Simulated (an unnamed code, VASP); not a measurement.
One calculation of PbS, two programs

```
Pb S
1.0
     2.07995   -5.99130    0.00000
     2.07995    5.99130    0.00000
     0.00000    0.00000    4.27932
Pb S
2 2
Direct
  0.13056 0.86944 0.25000
  0.86944 0.13056 0.75000
  0.35480 0.64520 0.25000
  0.64520 0.35480 0.75000
```

Alike in both runs: task relaxation of cell and atoms; functional revPBE; dispersion D3(BJ); k mesh 7 × 7 × 6; occupations fermi-dirac, width 0.05 eV; no spin polarisation.

|  | VASP | unnamed code |
| --- | --- | --- |
| version | VASP 6.6.1 | unnamed code |
| potentials or method | VASP PAW PBE potentials, release 64 (Pb_d, S) | unnamed-code PAW |
| plane-wave cutoff (eV) | 600 | 420 |
| valence electrons in the cell | 40 | 40 |

```tsv
	VASP	unnamed code	unnamed code less VASP
gap on the k mesh at the Fermi level, each at its own relaxed structure (eV)	1.25	1.25	-0.003
relaxed volume (Å³/atom)	25.10	25.09	-0.009
relaxed length of the cell vector where the two differ most in proportion (Å)	4.265	4.264	-0.0003
```

VASP's potentials were made for PBE, not for revPBE.

Neither program's run includes spin-orbit coupling. Noted on the unnamed code's run: odd divisions of the mesh miss points on the zone boundary, where band edges often lie, so the gap on the mesh can be too wide; the plane-wave basis is chosen anew once the cell has moved, so the energies of steps on either side of that aren't comparable.

How long it took:

- unnamed code: 105 s of wall time on 2 threads of an AMD EPYC (Zen 3), started by `dft run input.yaml --threads 2 --pin off --max-ram 5632MiB --backend cpu --events-out ev --progress --plain --runs-dir out`.

Each time is that of a single run on a host shared with other jobs, which can slow it. The unnamed code's time covers its whole relaxation, of 7 steps. The unnamed code was a development build. These times show the scale of the cost.
